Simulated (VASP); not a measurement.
Wanted: the native input for a VASP 6.6.1 run.

| Property | Result |
| --- | --- |
| Task | single point |
| Functional | LDA |
| Potentials or basis | VASP PAW LDA potentials, release 64 (Ba_sv, Zr_sv, O) |
| Cutoff | 600 eV |
| k mesh | 4 × 4 × 4 |
| Occupations | gaussian, width 0.1 eV |
| Spin | no spin polarisation |
| Dipole correction | no |
| Further INCAR settings | ALGO = Normal; EDIFF = 1e-06; NBANDS = 28 |

The structure of BaZrO3 lies in POSCAR:

```
BaZrO3
1.0
    4.1815000000      0.0000000000      0.0000000000
    0.0000000000      4.1815000000      0.0000000000
    0.0000000000      0.0000000000      4.1815000000
Ba Zr O
1 1 3
Direct
    0.5000000000      0.5000000000      0.5000000000
    0.0000000000      0.0000000000      0.0000000000
    0.5000000000      0.0000000000      0.0000000000
    0.0000000000      0.5000000000      0.0000000000
    0.0000000000      0.0000000000      0.5000000000
```

These files were run (other wordings do the same):

INCAR

```
  PREC = Accurate
  ENCUT = 600
  EDIFF = 1E-6
  ISMEAR = 0
  SIGMA = 0.1
  LREAL = False
  LASPH = True
  NELM = 120
  ALGO = Normal
  ISIF = 2
  LWAVE = False
  LCHARG = False
  GGA = CA
  NBANDS = 28
  GGA_COMPAT = False
```

KPOINTS

```
regular mesh
0
Gamma
  4 4 4
```

Potentials or basis: VASP PAW LDA potentials, release 64 (Ba_sv, Zr_sv, O).

The run is started by

```console
$ cat potpaw_LDA.64/Ba_sv/POTCAR potpaw_LDA.64/Zr_sv/POTCAR potpaw_LDA.64/O/POTCAR > POTCAR
$ mpirun -np 1 vasp_std > vasp.out
```

It gave:

| Item | Value |
| --- | --- |
| Pressure | -2.8 GPa |
| Band gap on the k mesh | 3.08 eV (least direct gap 3.29 eV) |

Caveat: spin-orbit coupling is left out, which moves the levels of the heavy elements.

It took 26 s on 1 thread of Intel Xeon 8481C, with other jobs on the host, peak memory 0.19 GiB.
